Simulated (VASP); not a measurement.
# CuO (P-6m2) in VASP: single point with PBE

Aim: the single point of CuO with PBE.

All numbers are computed with VASP 6.6.1; they aren't measurements. Logs are shortened: lines on timing, memory, paths and dates and some standing lists are left out, and cuts for length are marked.

## (1) The cell of the first run

It takes space group P-6m2 (No. 187, hexagonal). The conventional cell has a = 2.888 Å, b = 2.888 Å, c = 2.693 Å, α = 90.00°, β = 90.00°, γ = 120.00°. Cu (site symmetry -6m2) has 6 O at 2.14 Å and 8 Cu at 2.69 to 2.89 Å within 2.9 Å. Within 2.9 Å of O (site symmetry -6m2) lie 6 Cu at 2.14 Å and 8 O at 2.69 to 2.89 Å.

## (2) Single point, PBE, collinear spin, ferromagnetic start

File INCAR:

```
ALGO = Normal
EDIFF = 1E-6
ENCUT = 520
GGA = PE
ISIF = 2
ISMEAR = 0
ISPIN = 2
LASPH = T
LCHARG = T
LELF = T
LMAXMIX = 4
LORBIT = 11
LREAL = F
LVHAR = T
LWAVE = F
MAGMOM = 0.44 0.36
NBANDS = 20
NELM = 150
PREC = Accurate
SIGMA = 0.1
```

File KPOINTS:

```
k-points
0
Gamma
  24 24 20
```

File POSCAR:

```
CuO
1.0
    2.8877779534      0.0000000000      0.0000000000
   -1.4438889767      2.5008890681      0.0000000000
    0.0000000000      0.0000000000      2.6931830176
Cu O
1 1
Direct
    0.0000000000      0.0000000000      0.0000000000
    0.6666666667      0.3333333333      0.5000000000
```

Potentials or basis: VASP PAW PBE potentials, release 64 (Cu, O).

Launch:

```console
> cat potpaw_PBE.64/Cu/POTCAR potpaw_PBE.64/O/POTCAR > POTCAR
> mpirun -np 1 vasp_std > vasp.out
```

OUTCAR:

```text
EDIFF = 1E-6
   ENCUT = 520
   GGA = PE
   ISIF = 2
   ISMEAR = 0
   ISPIN = 2
   LASPH = T
   LORBIT = 11
   LREAL = F
   NELM = 150
   PREC = Accurate

 ion  position               nearest neighbor table
   1  0.000  0.000  0.000-   2 2.14   2 2.14   2 2.14   2 2.14   2 2.14   2 2.14
   2  0.667  0.333  0.500-   1 2.14   1 2.14   1 2.14   1 2.14   1 2.14   1 2.14

  LATTYP: Found a hexagonal cell.
 ALAT       =     2.8877779534
 C/A-ratio  =     0.9326143011

  Lattice vectors:

 A1 = (   2.8877779534,   0.0000000000,   0.0000000000)
 A2 = (  -1.4438889767,   2.5008890681,   0.0000000000)
 A3 = (   0.0000000000,   0.0000000000,   2.6931830176)

Analysis of symmetry for initial positions (statically):
=====================================================================
 Subroutine PRICEL returns:
 Original cell was already a primitive cell.

 Routine SETGRP: Setting up the symmetry group for a
 hexagonal supercell.

 Subroutine GETGRP returns: Found 12 space group operations
 (whereof 12 operations were pure point group operations)
 out of a pool of 24 trial point group operations.

The static configuration has the point symmetry D_3h.

Analysis of symmetry for dynamics (positions and initial velocities):
=====================================================================
 Subroutine PRICEL returns:
 Original cell was already a primitive cell.

 Routine SETGRP: Setting up the symmetry group for a
 hexagonal supercell.

 Subroutine GETGRP returns: Found 12 space group operations
 (whereof 12 operations were pure point group operations)
 out of a pool of 24 trial point group operations.

The dynamic configuration has the point symmetry D_3h.

Analysis of structural, dynamic, and magnetic symmetry:
=====================================================================
 Subroutine PRICEL returns:
 Original cell was already a primitive cell.

 Routine SETGRP: Setting up the symmetry group for a
 hexagonal supercell.

 Subroutine GETGRP returns: Found 12 space group operations
 (whereof 12 operations were pure point group operations)
 out of a pool of 24 trial point group operations.

The overall configuration has the point symmetry D_3h.

 Subroutine INISYM returns: Found 12 space group operations
 (whereof 12 operations are pure point group operations),
 and found     1 'primitive' translations

----------------------------------------------------------------------------------------

                                     Primitive cell

  volume of cell :      19.4502

  direct lattice vectors                    reciprocal lattice vectors
     2.887777953  0.000000000  0.000000000     0.346287012  0.199928900  0.000000000
    -1.443888977  2.500889068  0.000000000     0.000000000  0.399857800  0.000000000
     0.000000000  0.000000000  2.693183018     0.000000000  0.000000000  0.371307852

  length of vectors
     2.887777953  2.887777953  2.693183018     0.399857800  0.399857800  0.371307852

  position of ions in fractional coordinates (direct lattice)
     0.000000000  0.000000000  0.000000000
     0.666666667  0.333333333  0.500000000

  ion indices of the primitive-cell ions
   primitive index   ion index
                 1           1
                 2           2

----------------------------------------------------------------------------------------

 KPOINTS: k-points

Automatic generation of k-mesh.
 Grid dimensions read from file:
 generate k-points for:   24   24   20

 Generating k-lattice:

  Cartesian coordinates                     Fractional coordinates (reciprocal lattice)
     0.014428626  0.008330371  0.000000000     0.041666667  0.000000000  0.000000000
     0.000000000  0.016660742  0.000000000     0.000000000  0.041666667  0.000000000
     0.000000000  0.000000000  0.018565393     0.000000000  0.000000000  0.050000000

  Length of vectors
     0.016660742  0.016660742  0.018565393

  Shift w.r.t. Gamma in fractional coordinates (k-lattice)
     0.000000000  0.000000000  0.000000000

 Subroutine IBZKPT returns following result:
 ===========================================

 Found    671 irreducible k-points:

 Following reciprocal coordinates:
            Coordinates               Weight
  0.000000  0.000000  0.000000      1.000000
  0.041667 -0.000000  0.000000      6.000000
  0.083333  0.000000  0.000000      6.000000
  0.125000  0.000000  0.000000      6.000000
  0.166667  0.000000  0.000000      6.000000
  0.208333 -0.000000  0.000000      6.000000
[... 16 lines left out ...]
  0.416667  0.041667  0.000000     12.000000
  0.458333  0.041667  0.000000     12.000000
 [... further k-points ...]
   k-points           NKPTS =    671   k-points in BZ     NKDIM =    671   number of bands    NBANDS=     20
   number of dos      NEDOS =    301   number of ions     NIONS =      2
   total plane-waves  NPLWV =  11520
   dimension x,y,z NGX =    24 NGY =   24 NGZ =   20
   dimension x,y,z NGXF=    48 NGYF=   48 NGZF=   40
   ions per type =               1   1
   NGX,Y,Z   is equivalent  to a cutoff of  13.82, 13.82, 12.35 a.u.
   NGXF,Y,Z  is equivalent  to a cutoff of  27.63, 27.63, 24.69 a.u.
 SYSTEM =  unknown system
   PREC   = accura    normal or accurate (medium, high low for compatibility)
   ISTART =      0    job   : 0-new  1-cont  2-samecut
   ICHARG =      2    charge: 1-file 2-atom 10-const
   ISPIN  =      2    spin polarized calculation?
   LNONCOLLINEAR =      F non collinear calculations
   LSORBIT =      F    spin-orbit coupling
   LASPH  =      T    aspherical Exc in radial PAW
   ENCUT  =  520.0 eV  38.22 Ry    6.18 a.u.   5.37  5.37  5.01*2*pi/ulx,y,z
   NELM   =    150;   NELMIN=  2; NELMDL= -5     # of ELM steps
   EDIFF  = 0.1E-05   stopping-criterion for ELM
   LREAL  =      F    real-space projection
   EDIFFG = 0.1E-04   stopping-criterion for IOM
   NSW    =      0    number of steps for IOM
   IBRION =     -1    ionic relax: 0-MD 1-quasi-New 2-CG
   NFREE  =      0    steps in history (QN), initial steepest desc. (CG)
   ISIF   =      2    stress and relaxation
   ISYM   =      2    0-nonsym 1-usesym 2-fastsym
   POTIM  = 0.5000    time-step for ionic-motion
   TEBEG  =    0.0;   TEEND  =   0.0 temperature during run
   PSTRESS=    0.0 pullay stress
   NELECT =      17.0000    total number of electrons
   NUPDOWN=      -1.0000    fix difference up-down
   EMIN   =  10.00;   EMAX   =-10.00  energy-range for DOS
   EFERMI =   0.00;   METHOD = LEGACY
   ISMEAR =     0;   SIGMA  =   0.10  broadening in eV -4-tet -1-fermi 0-gaus
   EFERMI_NEDOS =   21; number of points for ismear=-14 and -15
   IALGO  =     38    algorithm
   IMIX   =      4    mixing-type and parameters
     AMIX     =   0.40;   BMIX     =  1.00
     AMIX_MAG =   1.60;   BMIX_MAG =  1.00
  volume/ion in A,a.u.               =       9.73        65.63
  Fermi-wavevector in a.u.,A,eV,Ry     =   1.565248  2.957889 33.334284  2.450001
  Thomas-Fermi vector in A             =   2.667752
   LORBIT       =     11    0 simple, 1 ext, 2 COOP (PROOUT), +10 PAW based schemes
   GGA     = PE    functional components
   LHFCALC =     F    Hartree Fock is set to
   AEXX    =    0.0000 exact exchange contribution
   IVDW    =     0    specifies the selected vdW correction
   LEPSILON=     F    determine dielectric tensor
   LRPA    =     F    only Hartree local field effects (RPA)
 spin polarized calculation
 Gauss-broadening in eV      SIGMA  =   0.10
  energy-cutoff  :      520.00
  volume of cell :       19.45
 maximum number of plane-waves:       550
 NGX is ok and might be reduce to    24

 number of electron      16.9999999 magnetization       0.6074939

 Free energy of the ion-electron system (eV)
  ---------------------------------------------------
  ext. energy  EPLUGINS =         0.00000000
  ---------------------------------------------------
  free energy    TOTEN  =        -9.16980776 eV

  energy without entropy =       -9.15881412  energy(sigma->0) =       -9.16431094

 E-fermi :   5.7053     XC(G=0): -12.2831

 val. band max:        5.7052516544   @ k =   0.0833   0.0833   0.1500
 cond. band min:       5.7056372872   @ k =   0.3750   0.2500   0.4000
 fundamental gap:      0.0003856328
 Fermi energy:         5.7052696670

 spin component 1

 k-point     1 :       0.0000    0.0000    0.0000
  band No.  band energies     occupation
      1     -13.7158      1.00000
      2       1.7796      1.00000
      3       1.7796      1.00000
      4       2.4461      1.00000
      5       3.2251      1.00000
      6       3.7091      1.00000
[... 12 lines left out ...]
     19      37.5799      0.00000
     20      37.7837      0.00000
[... 507 lines left out ...]
 k-point    24 :       0.4583    0.0417    0.0000
  band No.  band energies     occupation
      1     -12.6308      1.00000
      2      -1.3035      1.00000
      3       1.7822      1.00000
      4       2.2879      1.00000
      5       2.7601      1.00000
      6       3.6082      1.00000
[... 12 lines left out ...]
     19      35.9999      0.00000
     20      38.2233      0.00000

 [... further k-points ...]

 spin component 2

 k-point     1 :       0.0000    0.0000    0.0000
  band No.  band energies     occupation
      1     -13.3165      1.00000
      2       2.1185      1.00000
      3       2.1185      1.00000
      4       2.6038      1.00000
      5       3.6785      1.00000
      6       4.2370      1.00000
[... 12 lines left out ...]
     19      37.6786      0.00000
     20      37.8310      0.00000
[... 507 lines left out ...]
 k-point    24 :       0.4583    0.0417    0.0000
  band No.  band energies     occupation
      1     -12.1786      1.00000
      2      -1.0707      1.00000
      3       2.2423      1.00000
      4       2.6254      1.00000
      5       3.0226      1.00000
      6       4.1307      1.00000
[... 12 lines left out ...]
     19      36.1299      0.00000
     20      38.2793      0.00000

 [... further k-points ...]

------------------------ aborting loop because EDIFF is reached ----------------------------------------

  FORCE on cell =-STRESS in cart. coord.  units (eV):
  Direction    XX          YY          ZZ          XY          YZ          ZX
  --------------------------------------------------------------------------------------
  -------------------------------------------------------------------------------------
  Total        0.0337150      0.0337150      0.0271354      0.0000000     -0.0000000      0.0000000
  in kB        2.7772145      2.7772145      2.2352312      0.0000000     -0.0000000      0.0000000
  external PRESSURE =       2.5965534 kB  Pullay stress =       0.0000000 kB

 VOLUME and BASIS-vectors are now :
 -----------------------------------------------------------------------------
  energy-cutoff  :      520.00
  volume of cell :       19.45
      direct lattice vectors                 reciprocal lattice vectors
     2.887777953  0.000000000  0.000000000     0.346287012  0.199928900  0.000000000
    -1.443888977  2.500889068  0.000000000     0.000000000  0.399857800  0.000000000
     0.000000000  0.000000000  2.693183018     0.000000000  0.000000000  0.371307852

 POSITION                                       TOTAL-FORCE (eV/Angst)
 -----------------------------------------------------------------------------------
      0.00000      0.00000      0.00000        -0.000000      0.000000      0.000000
      1.44389      0.83363      1.34659         0.000000      0.000000      0.000000
 -----------------------------------------------------------------------------------
    total drift:                                0.000000     -0.000000      0.000000

  FREE ENERGIE OF THE ION-ELECTRON SYSTEM (eV)
  ---------------------------------------------------
  free  energy   TOTEN  =        -9.1698077569 eV

  energy  without entropy=       -9.1588141214  energy(sigma->0) =       -9.16431094

 total charge

# of ion       s       p       d       tot
------------------------------------------
    1        0.304   0.325   9.142   9.770
    2        1.584   3.319   0.000   4.903
--------------------------------------------------
tot          1.888   3.643   9.142  14.673

 magnetization (x)

# of ion       s       p       d       tot
------------------------------------------
    1       -0.007  -0.003   0.335   0.326
    2        0.003   0.257   0.000   0.260
--------------------------------------------------
tot         -0.004   0.254   0.335   0.586
```

Run time: 6.4 min. Hardware: 1 thread of Intel Xeon 8259CL, shared host; peak memory 0.47 GiB.

What came out:

* Free energy: -9.1698 eV
* Pressure: 0.3 GPa
* Net moment: 0.61 μB per cell
* Site moments: Cu +0.33; O +0.26 μB
* Valence electrons inside the program's atomic spheres: Cu 9.77; O 4.90

Caveat: a cell with one magnetic atom can't hold antiferromagnetic order, which such compounds often take; semilocal functionals often make such compounds metallic where correlation or magnetic order opens a gap, which also shifts bond lengths. With open d or f shells a metallic result of PBE can be an artefact of self-interaction; +U or a hybrid may open a gap.
